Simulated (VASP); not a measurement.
# In16CO24 (a cell with a defect) in VASP: further runs, part 2 of 2

VASP 6.6.1. Earlier steps stand in the parts before.

## 3. Single point, PBE

INCAR reads:

```
SYSTEM = In16CO24
PREC = Accurate ; ENCUT = 520
EDIFF = 1E-6 ; ISMEAR = -1
SIGMA = 0.01 ; LREAL = Auto
LASPH = .True. ; NELM = 120
ALGO = Normal ; ISIF = 2
LWAVE = .False. ; LCHARG = .True.
GGA = PE ; LELF = .True.
LVHAR = .True. ; NBANDS = 204
GGA_COMPAT = .False.
```

KPOINTS reads:

```
regular mesh
0
Gamma
  1 1 1
  0 0 0
```

POSCAR reads:

```
In16CO24
1.0
   -5.1442825100      5.1442825100      5.1442825100
    5.1442825100     -5.1442825100      5.1442825100
    5.1442825100      5.1442825100     -5.1442825100
In O C
16 24 1
Direct
    0.2814299212      0.5227108891      0.7513239938
    0.7114147494      0.4635858908      0.2416503549
    0.0016858300      0.5016254937     -0.0032732287
   -0.0062726146     -0.0004791386      0.4922142288
    0.7507798597      0.2954403579      0.5340689346
    0.2522535554      0.7187315974      0.4498696391
    0.7794922166      0.0427949095      0.7187929057
    0.2038784950      0.9658649610      0.2498197937
    0.5220942938      0.7339482381      0.2701415106
    0.7386401821      0.7630374826      0.0369217627
    0.4925779577      0.0140224479      0.0670693528
    0.4844426087      0.4876680064      0.4871798330
    0.2399454212      0.2107540314      0.9568825084
    0.4653414279      0.2440272452      0.7182527211
    0.9778707796      0.2641359006      0.2250992815
   -0.0074145877      0.7477309646      0.7812380731
    0.5280075521      0.7488848980      0.5119634883
    0.7560660634      0.5411494592      0.5259233787
    0.5031545591      0.2256997916      0.9662631229
    0.7664872316      0.7250227202      0.2658612975
    0.2255136366      0.4759789917      0.4798750915
    0.2419100885     -0.0074186587      0.0272534746
    0.4415335226      0.4485105990      0.2135469354
    0.9432644315      0.7229603590      0.9935357612
    0.7497754938      0.2422406851      0.2822157144
    0.9637349717      0.5116059025      0.2317618437
    0.2289301900      0.9596162102      0.5079124732
    0.0292294351      0.2625252570     -0.0012348555
    0.0460433423      0.5205784620      0.7602549942
    0.7111415196      0.9907324193      0.9865691243
    0.2677050313      0.7404054569      0.2162295172
    0.9814145941      0.9539148147      0.7160735821
    0.7338931192      0.2858656431      0.7665219826
    0.4296623020      0.8648736209      0.7653006941
    0.2208339360      0.2650399364      0.7308411249
    0.4765831018      0.7551036458      0.0295058404
   -0.0036387196      0.0425089749      0.2640901050
    0.7538473535      0.0379448046      0.4707430485
    0.5377719482      0.5309691934      0.7683659419
    0.4532685674      0.2209345826      0.4458368220
    0.6028471448      0.9551747578      0.8234813592
```

Potentials or basis: VASP PAW PBE potentials, release 64 (In_d, O, C).

The run is started by

```sh
$ cat potpaw_PBE.64/In_d/POTCAR potpaw_PBE.64/O/POTCAR potpaw_PBE.64/C/POTCAR > POTCAR
$ mpirun -np 1 vasp_gam > vasp.out
```

OUTCAR:

```text
SYSTEM = In16CO24
   PREC = Accurate
   ENCUT = 520
   EDIFF = 1E-6
   ISMEAR = -1
   LREAL = Auto
   LASPH = .True.
   NELM = 120
   ISIF = 2
   GGA = PE

 ion  position               nearest neighbor table
   1  0.281  0.523  0.751-  35 2.10  29 2.12  21 2.16  36 2.18  39 2.21  34 2.83  10 3.36  14 3.39
                            12 3.41   6 3.65  11 3.66  16 3.78  13 3.79   9 3.80   4 3.81   3 3.82
   2  0.711  0.464  0.242-  20 2.13  26 2.18  19 2.20  25 2.23  18 2.24  23 2.29  11 3.30   9 3.36
                             5 3.39  15 3.42  12 3.44  13 3.45  10 3.69  14 3.82   3 3.90   4 3.91
   3  0.002  0.502  0.997-  33 2.16  31 2.18  24 2.21  26 2.21  28 2.23  29 2.32   6 3.31  16 3.37
                             7 3.37   5 3.38  15 3.39   8 3.40   9 3.80   1 3.82  10 3.83  13 3.86
   4  0.994  1.000  0.492-  35 2.19  32 2.19  37 2.20  20 2.20  27 2.21  38 2.23   7 3.23   8 3.30
                            10 3.32  13 3.39  14 3.43   9 3.45   1 3.81  15 3.87   2 3.91   5 3.93
   5  0.751  0.295  0.534-  25 2.13  33 2.15  38 2.18  18 2.20  40 2.27  29 2.29   7 3.23  16 3.30
                            12 3.36   3 3.38   2 3.39  11 3.42  14 3.45   1 3.89  15 3.92   4 3.93
   6  0.252  0.719  0.450-  27 2.13  31 2.20  21 2.21  26 2.22  17 2.23  34 2.31  41 3.05   9 3.30
                             3 3.31   8 3.31  15 3.33  12 3.39   1 3.65  14 3.85   7 3.87   4 3.94
   7  0.779  0.043  0.719-  38 2.13  41 2.15  32 2.20  33 2.26  28 2.27  17 2.32  30 2.79   4 3.23
                             5 3.23   9 3.34   3 3.37  13 3.40  15 3.71  14 3.79  16 3.80   6 3.87
   8  0.204  0.966  0.250-  40 2.13  22 2.19  37 2.20  31 2.22  27 2.26  24 2.26   4 3.30   6 3.31
                            10 3.40   3 3.40  16 3.42  14 3.43  11 3.46  12 3.81  15 3.85  13 3.95
   9  0.522  0.734  0.270-  17 2.10  36 2.13  31 2.18  20 2.22  23 2.22  38 2.32  10 3.29   6 3.30
[... 13 lines left out ...]
  16  0.993  0.748  0.781-  18 2.10  32 2.13  24 2.14  29 2.19  22 2.20   5 3.30   3 3.37  13 3.41
                             8 3.42  11 3.65  10 3.71  12 3.71   1 3.78   7 3.80   2 3.93   4 3.94
  17  0.528  0.749  0.512-   9 2.10  12 2.15   6 2.23   7 2.32
  18  0.756  0.541  0.526-  16 2.10  12 2.18   5 2.20   2 2.24
  19  0.503  0.226  0.966-  14 2.19   2 2.20  13 2.28  11 2.33
  20  0.766  0.725  0.266-  10 2.13   2 2.13   4 2.20   9 2.22
  21  0.226  0.476  0.480-  15 2.15   1 2.16   6 2.21  12 2.25
  22  0.242  0.993  0.027-  11 2.07   8 2.19  16 2.20  13 2.24
  23  0.442  0.449  0.214-  13 2.11   9 2.22  12 2.22   2 2.29
  24  0.943  0.723  0.994-  10 2.10  16 2.14   3 2.21   8 2.26
  25  0.750  0.242  0.282-  11 2.10   5 2.13  15 2.22   2 2.23
  26  0.964  0.512  0.232-   2 2.18   3 2.21   6 2.22  15 2.23
  27  0.229  0.960  0.508-   6 2.13   4 2.21  14 2.24   8 2.26
  28  0.029  0.263  0.999-  13 2.19  15 2.21   3 2.23   7 2.27
  29  0.046  0.521  0.760-   1 2.12  16 2.19   5 2.29   3 2.32
  30  0.711  0.991  0.987-  41 1.30  10 2.29  15 2.33  11 2.33   7 2.79
  31  0.268  0.740  0.216-   3 2.18   9 2.18   6 2.20   8 2.22
  32  0.981  0.954  0.716-  16 2.13   4 2.19   7 2.20  13 2.25
  33  0.734  0.286  0.767-   5 2.15   3 2.16  14 2.16   7 2.26
  34  0.430  0.865  0.765-  41 1.29   6 2.31  11 2.33   1 2.83
  35  0.221  0.265  0.731-   1 2.10  13 2.19   4 2.19  14 2.28
  36  0.477  0.755  0.030-   9 2.13  11 2.17   1 2.18  10 2.29
  37  0.996  0.043  0.264-  15 2.16   4 2.20   8 2.20  10 2.30
  38  0.754  0.038  0.471-   7 2.13   5 2.18   4 2.23   9 2.32
  39  0.538  0.531  0.768-  10 2.14   1 2.21  12 2.26  14 2.26
  40  0.453  0.221  0.446-   8 2.13  12 2.18   5 2.27  14 2.33
  41  0.603  0.955  0.823-  34 1.29  30 1.30   7 2.15  11 2.64   6 3.05

  LATTYP: Found a body centered cubic cell.
 ALAT       =    10.2885650200

  Lattice vectors:

 A1 = (  -5.1442825100,   5.1442825100,   5.1442825100)
 A2 = (   5.1442825100,  -5.1442825100,   5.1442825100)
 A3 = (   5.1442825100,   5.1442825100,  -5.1442825100)

Analysis of symmetry for initial positions (statically):
=====================================================================
 Subroutine PRICEL returns:
 Original cell was already a primitive cell.

[... 162 lines left out ...]
   ions per type =              16  24   1
   NGX,Y,Z   is equivalent  to a cutoff of  13.06, 13.06, 13.06 a.u.
   NGXF,Y,Z  is equivalent  to a cutoff of  26.12, 26.12, 26.12 a.u.
 SYSTEM =  In16CO24
   PREC   = accura    normal or accurate (medium, high low for compatibility)
   ISTART =      0    job   : 0-new  1-cont  2-samecut
   ICHARG =      2    charge: 1-file 2-atom 10-const
   ISPIN  =      1    spin polarized calculation?
   LNONCOLLINEAR =      F non collinear calculations
   LSORBIT =      F    spin-orbit coupling
   LASPH  =      T    aspherical Exc in radial PAW
   ENCUT  =  520.0 eV  38.22 Ry    6.18 a.u.  16.57 16.57 16.57*2*pi/ulx,y,z
   NELM   =    120;   NELMIN=  2; NELMDL= -5     # of ELM steps
   EDIFF  = 0.1E-05   stopping-criterion for ELM
   LREAL  =      T    real-space projection
   EDIFFG = 0.1E-04   stopping-criterion for IOM
   NSW    =      0    number of steps for IOM
[... 5 lines left out ...]
   TEBEG  =    0.0;   TEEND  =   0.0 temperature during run
   PSTRESS=    0.0 pullay stress
   NELECT =     356.0000    total number of electrons
   NUPDOWN=      -1.0000    fix difference up-down
   EMIN   =  10.00;   EMAX   =-10.00  energy-range for DOS
   EFERMI =   0.00;   METHOD = LEGACY
   ISMEAR =    -1;   SIGMA  =   0.01  broadening in eV -4-tet -1-fermi 0-gaus
   EFERMI_NEDOS =   21; number of points for ismear=-14 and -15
   IALGO  =     38    algorithm
   IMIX   =      4    mixing-type and parameters
     AMIX     =   0.40;   BMIX     =  1.00
     AMIX_MAG =   1.60;   BMIX_MAG =  1.00
  volume/ion in A,a.u.               =      13.28        89.63
  Fermi-wavevector in a.u.,A,eV,Ry     =   1.420845  2.685008 27.467447  2.018800
  Thomas-Fermi vector in A             =   2.541717
   LORBIT       =      0    0 simple, 1 ext, 2 COOP (PROOUT), +10 PAW based schemes
   GGA     = PE    functional components
   LHFCALC =     F    Hartree Fock is set to
   AEXX    =    0.0000 exact exchange contribution
   IVDW    =     0    specifies the selected vdW correction
   LEPSILON=     F    determine dielectric tensor
   LRPA    =     F    only Hartree local field effects (RPA)
 non-spin polarized calculation
  energy-cutoff  :      520.00
  volume of cell :      544.55
 maximum number of plane-waves:      7314
 NGX is ok and might be reduce to    70
   NGX = 33   NGY = 33   NGZ = 33

 number of electron     356.0000000 magnetization

 Free energy of the ion-electron system (eV)
  ---------------------------------------------------
  ext. energy  EPLUGINS =         0.00000000
  ---------------------------------------------------
  free energy    TOTEN  =      -228.78345493 eV

  energy without entropy =     -228.78345493  energy(sigma->0) =     -228.78345493

 E-fermi :   6.9012     XC(G=0): -10.8652

 val. band max:        6.6195594402   @ k =   0.0000   0.0000   0.0000
 cond. band min:       8.8894732316   @ k =   0.0000   0.0000   0.0000
 fundamental gap:      2.2699137914
 Fermi energy:         6.9012158819

 k-point     1 :       0.0000    0.0000    0.0000
  band No.  band energies     occupation
      1     -16.7541      2.00000
      2     -14.2126      2.00000
      3     -12.4727      2.00000
      4     -12.1979      2.00000
      5     -12.0756      2.00000
      6     -11.9777      2.00000
[... 182 lines left out ...]
    189      10.5499      0.00000
    190      10.5778      0.00000
 [bands above 190 left out]

------------------------ aborting loop because EDIFF is reached ----------------------------------------

  FORCE on cell =-STRESS in cart. coord.  units (eV):
  Direction    XX          YY          ZZ          XY          YZ          ZX
  --------------------------------------------------------------------------------------
  -------------------------------------------------------------------------------------
  Total       27.3163311     23.7795522     24.4828394      3.8243261     -2.6671003     -2.6490849
  in kB       80.3708435     69.9648377     72.0340682     11.2520352     -7.8472143     -7.7942088
  external PRESSURE =      74.1232498 kB  Pullay stress =       0.0000000 kB

 VOLUME and BASIS-vectors are now :
 -----------------------------------------------------------------------------
  energy-cutoff  :      520.00
  volume of cell :      544.55
      direct lattice vectors                 reciprocal lattice vectors
    -5.144282510  5.144282510  5.144282510     0.000000000  0.097195284  0.097195284
     5.144282510 -5.144282510  5.144282510     0.097195284  0.000000000  0.097195284
     5.144282510  5.144282510 -5.144282510     0.097195284  0.097195284  0.000000000

 POSITION                                       TOTAL-FORCE (eV/Angst)
 -----------------------------------------------------------------------------------
      5.10624      2.62381      0.27170         0.011993     -0.018526     -0.002654
     -0.03178      2.51802      4.80142         0.002477      0.009088      0.007246
      7.69927      2.55561     -2.53827        -0.008184     -0.006825      0.007734
      2.56189      2.50229      7.72174        -0.005180     -0.009440      0.002638
      0.40501      5.08980      2.63465        -0.001189      0.001548     -0.002971
      4.71395     -0.08544      2.68077         0.024366      0.006282     -0.021580
[... 33 lines left out ...]
      1.09832      3.48870      1.17478        -0.004241      0.003386      0.001815
      6.04869      2.42375      3.77868        -0.134260     -0.084485      0.286001
 -----------------------------------------------------------------------------------
    total drift:                               -0.008504      0.021984      0.003800

  FREE ENERGIE OF THE ION-ELECTRON SYSTEM (eV)
  ---------------------------------------------------
  free  energy   TOTEN  =      -228.7834549266 eV

  energy  without entropy=     -228.7834549266  energy(sigma->0) =     -228.78345493
```

It took 5.7 min on 1 thread of Intel Xeon Platinum 8488C (Sapphire Rapids), shared host; peak memory 0.67 GiB.

Results:

```yaml
Free_energy: -228.7835 eV
Pressure: 7.4 GPa
Largest_force: 0.327 eV/Å
Band_gap_on_the_k_mesh: 2.27 eV
```

Forces on the atoms (eV/Å):
```
In   0.012 -0.019 -0.003
In   0.002  0.009  0.007
In  -0.008 -0.007  0.008
In  -0.005 -0.009  0.003
In  -0.001  0.002 -0.003
In   0.024  0.006 -0.022
In   0.017  0.007 -0.047
In  -0.014  0.001  0.000
In   0.002  0.001  0.016
In   0.014 -0.014  0.015
In   0.016  0.008 -0.013
In   0.007  0.001 -0.012
In   0.002  0.000 -0.015
In  -0.013  0.000  0.001
In  -0.020 -0.011 -0.013
In  -0.004 -0.007  0.016
O    0.038  0.031  0.002
O    0.001 -0.009  0.013
O   -0.019  0.006 -0.005
O    0.008  0.017 -0.004
O    0.004  0.010  0.000
O    0.014 -0.014 -0.007
O    0.005  0.004  0.000
O   -0.001  0.007 -0.002
O   -0.005  0.021  0.016
O    0.013 -0.008 -0.001
O    0.008  0.009 -0.007
O   -0.006  0.003 -0.006
O   -0.006  0.007 -0.008
O    0.080  0.253 -0.021
O   -0.014 -0.009  0.028
O    0.002 -0.002  0.000
O    0.008  0.003 -0.012
O    0.015 -0.169 -0.240
O   -0.002 -0.001 -0.010
O   -0.003 -0.010  0.005
O    0.003 -0.008  0.005
O   -0.024 -0.024  0.013
O   -0.011 -0.002  0.013
O   -0.004  0.003  0.002
C   -0.134 -0.084  0.286
```

Levels at points of the mesh, in eV from the valence-band top:
| k point | band 175 | band 176 | band 177 | band 178 | band 179 | band 180 | band 181 | band 182 |
| --- | --- | --- | --- | --- | --- | --- | --- | --- |
| (0.00, 0.00, 0.00) | -1.57 | -1.48 | -1.22 | 0.00 | 2.27 | 2.93 | 3.07 | 3.43 |

Caveat: the k points lie up to 0.86 Å⁻¹ apart; spin-orbit coupling is left out, which moves the levels of the heavy elements.

## 4. Single point, PBE

INCAR reads:

```
SYSTEM = In16CO24
  PREC = Accurate
  ENCUT = 520
  EDIFF = 1E-6
  ISMEAR = -1
  SIGMA = 0.01
  LREAL = Auto
  LASPH = .True.
  NELM = 120
  ALGO = Normal
  ISIF = 2
  LWAVE = .False.
  LCHARG = .True.
  GGA = PE
  LELF = .True.
  LVHAR = .True.
  NBANDS = 204
  GGA_COMPAT = .False.
```

KPOINTS is that of step 3.

POSCAR reads:

```
In16CO24
1.0
   -5.1442825100      5.1442825100      5.1442825100
    5.1442825100     -5.1442825100      5.1442825100
    5.1442825100      5.1442825100     -5.1442825100
In O C
16 24 1
Direct
    0.2717038765      0.5308368066      0.7486733072
    0.7222940211      0.4705083742      0.2583354428
    0.0076647229      0.5022694603      0.0077988524
    0.0052199699      0.0056816475      0.5032412188
    0.7542217972      0.2837804878      0.5430967282
    0.2264946565      0.7024942726      0.4631089944
    0.8243631627      0.0614828209      0.7812313947
    0.2164022870      0.9548152712      0.2501800781
    0.5393708442      0.7534908887      0.2748604878
    0.7691877327      0.8031522359      0.0500849243
    0.5008005480     -0.0019962939      0.0128050899
    0.4473057216      0.4262625538      0.4329501725
    0.2617368889      0.2174980666      0.9659432565
    0.4668513044      0.2121108236      0.7187591258
    0.9641598202      0.2527161946      0.2298668469
    0.0261049038      0.7478404408      0.7817314644
    0.5044550907      0.7252228066      0.5134199949
    0.7597935169      0.5376041255      0.5337119403
    0.5155691770      0.2308979916      0.9740689766
    0.7801752707      0.7327013034      0.2681784092
    0.2259417125      0.4478291182      0.4705074994
    0.2754191663      0.0081792747      0.0541491451
    0.4603999674      0.4683231326      0.2177973309
    0.9520663942      0.7217833571      0.9920907318
    0.7353148846      0.2287155687      0.2864444161
    0.9595390592      0.5013984934      0.2341631700
    0.2297747057      0.9504848325      0.5064571191
    0.0675742437      0.2838836120      0.0292916456
    0.0345346508      0.4907279091      0.7691671273
    0.7372386708      1.0168543407      0.9880332175
    0.2787856221      0.7330339056      0.2359206551
    1.0197575638      0.9681750546      0.7334952916
    0.7381897267      0.2660880302      0.7839234125
    0.2629373479      0.7701416072      0.7316262263
    0.2606657969      0.2865347106      0.7397183169
    0.4964247191      0.7463791097      0.0201003735
    0.0245033199      0.0522239009      0.2837502601
    0.7640413396      0.0311409802      0.5012169326
    0.5999543171      0.6650936245      0.7346843788
    0.4656898208      0.2153927196      0.4727277313
    0.6320500466      0.7801330880      0.6764575999
```

The run is started by

```sh
$ cat potpaw_PBE.64/In_d/POTCAR potpaw_PBE.64/O/POTCAR potpaw_PBE.64/C/POTCAR > POTCAR
$ mpirun -np 1 vasp_gam > vasp.out
```

It took 4.5 min on 1 thread of Intel Xeon Platinum 8488C (Sapphire Rapids), shared host; peak memory 0.67 GiB.

Results (log left out):

```
Free energy            : -228.7834 eV
Pressure               : 7.4 GPa
Largest force          : 0.311 eV/Å
Band gap on the k mesh : 2.27 eV
```

Forces in eV/Å, atoms in the order of the input:
```
In  -0.012  0.015  0.005
In  -0.001 -0.005 -0.002
In   0.008  0.006  0.004
In   0.005  0.000  0.006
In   0.006  0.000 -0.007
In  -0.017  0.008  0.010
In  -0.016  0.002 -0.043
In   0.015 -0.003 -0.005
In   0.020  0.012 -0.023
In  -0.027 -0.005 -0.019
In  -0.010 -0.002 -0.008
In  -0.014 -0.003 -0.011
In  -0.002 -0.005 -0.002
In   0.004  0.002  0.013
In   0.002  0.005  0.015
In   0.004  0.004 -0.005
O   -0.082 -0.266 -0.007
O    0.021 -0.006 -0.004
O    0.000  0.011  0.012
O   -0.013  0.009 -0.002
O    0.002  0.009  0.005
O    0.005 -0.004  0.005
O    0.005 -0.021  0.014
O   -0.007 -0.008 -0.006
O   -0.005 -0.003 -0.002
O   -0.008 -0.018 -0.003
O    0.002 -0.007  0.000
O    0.024  0.024  0.014
O    0.002  0.000 -0.009
O   -0.043 -0.029  0.002
O   -0.004  0.008  0.004
O   -0.009 -0.006 -0.015
O   -0.002  0.001  0.002
O    0.012  0.002  0.013
O    0.005 -0.006 -0.009
O   -0.002 -0.009  0.001
O    0.013  0.010  0.030
O    0.006 -0.002 -0.004
O   -0.009  0.164 -0.222
O   -0.013  0.015 -0.009
C    0.134  0.105  0.260
```

Stress tensor (GPa, compression positive):
```
8.04 1.12 0.79
1.12 7.00 0.78
0.79 0.78 7.20
```

Levels at points of the mesh, in eV from the valence-band top:
| k point | band 175 | band 176 | band 177 | band 178 | band 179 | band 180 | band 181 | band 182 |
| --- | --- | --- | --- | --- | --- | --- | --- | --- |
| (0.00, 0.00, 0.00) | -1.56 | -1.48 | -1.22 | 0.00 | 2.27 | 2.93 | 3.08 | 3.43 |

Caveat: the k points lie up to 0.86 Å⁻¹ apart; spin-orbit coupling is left out, which moves the levels of the heavy elements.
